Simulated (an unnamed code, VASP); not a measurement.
K: VASP beside the unnamed code

```
CELL_PARAMETERS angstrom
3.93660 0.00000 0.00000
-1.96830 3.40920 0.00000
0.00000 0.00000 6.37730
ATOMIC_POSITIONS crystal
K 0.33333 0.66667 0.25000
K 0.66667 0.33333 0.75000
```

Alike in both runs: task single point; functional PBEsol; k mesh 10 × 10 × 5; occupations gaussian, width 0.025 eV; no spin polarisation.

|  | VASP | unnamed code |
| --- | --- | --- |
| version | VASP 6.6.1 | unnamed code |
| potentials or method | VASP PAW PBE potentials, release 64 (K_sv), cutoff 520 eV | all-electron LAPW, scalar-relativistic |

```tsv
	VASP	unnamed code	unnamed code less VASP
gap on the k mesh at the Fermi level (eV)	none	none	-
pressure (GPa)	4.8	4.8	+0.01
traceless stress, the component that is largest in VASP (GPa)	0.06	0.06	0.000
```

VASP's potentials were made for PBE, not for PBEsol. A gap of «none» marks a metal or a gap that the smearing closes. The unnamed code ran all-electron here, and VASP with PAW potentials.

Time and hardware:

|  | VASP | unnamed code |
| --- | --- | --- |
| wall time | not given | 3.6 s |
| run on | 1 core | 1 thread |
| processor | Intel Xeon Platinum 8488C (Sapphire Rapids) | Arm Neoverse V1 |
| launch command | `mpirun -np 1 vasp_std > vasp.out` | `dft run input.yaml --threads 1 --pin off --max-ram 2048MiB --backend cpu --events-out ev --progress --plain --runs-dir out` |

Each time is that of a single run on a shared host, so it is rough. A run may also have computed things that aren't shown. The unnamed code was a development build. These times show the scale of the cost.
